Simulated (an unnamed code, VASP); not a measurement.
## One calculation of ZrS2, two programs

The input POSCAR:

```
ZrS2
1.0
    3.6743990828      0.0000000000      0.0000000000
   -1.8371995414      3.1821229494      0.0000000000
    0.0000000000      0.0000000000      5.8568562426
Zr S
1 2
Direct
    0.0000000000      0.0000000000      0.0000000000
    0.3333333333      0.6666666667      0.2462324613
    0.6666666667      0.3333333333      0.7537675387
```

Contents of INCAR.step1:

```
SYSTEM = ZrS2
  PREC = Accurate
  ENCUT = 400
  EDIFF = 1E-5
  ISMEAR = -1
  SIGMA = 0.05
  LREAL = .FALSE.
  LASPH = .TRUE.
  NELM = 120
  ALGO = Normal
  ISIF = 2
  LWAVE = .TRUE.
  GGA = PE
  NBANDS = 19
  GGA_COMPAT = .FALSE.
```

The input INCAR.step2:

```
SYSTEM = ZrS2
  PREC = Accurate
  ENCUT = 400
  EDIFF = 1E-6
  ISMEAR = -1
  SIGMA = 0.05
  LREAL = .FALSE.
  LASPH = .TRUE.
  NELM = 120
  ALGO = Normal
  ISIF = 2
  LWAVE = .FALSE.
  LCHARG = .TRUE.
  GGA = PE
  LHFCALC = .TRUE.
  HFSCREEN = 0.2079
  PRECFOCK = Normal
  LELF = .TRUE.
  LVHAR = .TRUE.
  ISTART = 1
  NBANDS = 19
  GGA_COMPAT = .FALSE.
```

File KPOINTS:

```
regular mesh
0
G
  6 6 2
  0 0 0
```

Input for the unnamed code:

```yaml
crystal:
  lattice:
    - [3.6743990828, 0.0, 0.0]
    - [-1.8371995414, 3.1821229494, 0.0]
    - [0.0, 0.0, 5.8568562426]
  atoms:
    - { symbol: Zr, position: [0.0, 0.0, 0.0] }
    - { symbol: S, position: [0.3333333333, 0.6666666667, 0.2462324613] }
    - { symbol: S, position: [0.6666666667, 0.3333333333, 0.7537675387] }
kpoints:
  mp_grid: { grid: [6, 6, 2] }
hamiltonian:
  xc: hse06
scf:
  occupations: { method: fermi_dirac, width: 0.05 }
  n_extra_bands: 4
output:
  forces: true
  stress: true
  eigenvalues: true
```

Alike in both runs: task single point; functional HSE06; k mesh 6 × 6 × 2; occupations fermi-dirac, width 0.05 eV; no spin polarisation.

|  | VASP | unnamed code |
| --- | --- | --- |
| version | VASP 6.6.1 | unnamed code |
| potentials or method | VASP PAW PBE potentials, release 64 (Zr_sv, S) | plane waves |
| plane-wave cutoff (eV) | 400 | 420 |
| valence electrons in the cell | 24 | 24 |

```csv
,VASP,unnamed code,unnamed code less VASP
pressure (GPa),0.0,0.1,+0.13
"traceless stress, the component that is largest in VASP (GPa)",0.45,0.44,-0.019
rms of the force components (eV/Å),0.089,0.091,+0.0021
```

Atom by atom the forces differ by 0.002 eV/Å (rms over components). With one functional, cell and mesh, what is left measures potentials, basis and numerics. The unnamed code's warnings: stress exchange threshold loose, stress scf threshold loose.

The k mesh is coarse, so the values compare programs but aren't converged.

Cost of the runs:

- unnamed code: 18 s of wall time on 4 threads of an Arm Neoverse N1, started by `dft run input.yaml --threads 4 --pin off --max-ram 3686MiB --backend cpu --events-out ev --progress --plain --runs-dir out`.

Each time is that of a single run on a host shared with other jobs, which can slow it. A run may also have computed things that aren't shown. The unnamed code was a development build.
